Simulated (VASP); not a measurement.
A run of VASP 6.6.1 is set up as follows.

The input INCAR:

```
PREC = Accurate
ENCUT = 500
EDIFF = 1E-6
ISMEAR = -1
SIGMA = 0.025
LREAL = F
LASPH = T
NELM = 200
ALGO = Normal
ISIF = 2
LWAVE = F
LCHARG = T
ISPIN = 2
MAGMOM = 0.5
LORBIT = 11
GGA = B5
ALDAX = 1.0
AGGAX = 1.0
AGGAC = 1.0
ALDAC = 0.0
IVDW = 13
LELF = T
LVHAR = T
NBANDS = 16
VDW_S6 = 1.0
VDW_S8 = 2.34076671
VDW_A1 = 0.44488865
VDW_A2 = 4.0933009
GGA_COMPAT = F
```

File KPOINTS:

```
regular mesh
0
Gamma
  10 10 10
```

The input POSCAR:

```
Cd
1.0
    0.0000000000      2.2181497500      2.2181497500
    2.2181497500      0.0000000000      2.2181497500
    2.2181497500      2.2181497500      0.0000000000
Cd
1
Direct
    0.0000000000      0.0000000000      0.0000000000
```

Potentials or basis: VASP PAW PBE potentials, release 64 (Cd).

Command:

```bash
$ cat potpaw_PBE.64/Cd/POTCAR > POTCAR
$ mpirun -np 1 vasp_std > vasp.out
```

Predict the pressure.

2.2 GPa.

Estimate the net moment.

0.00 μB per cell.

Predict the band gap on the k mesh.

zero (filled and empty bands overlap).

Caveat: the PAW data sets were made with another functional, which shifts forces and pressure a little.

Time and hardware: the BLYP+D4 single point behind this took 46 s of wall time on one MPI rank of AMD EPYC 7R43 (Zen 3). The host was shared with other jobs.
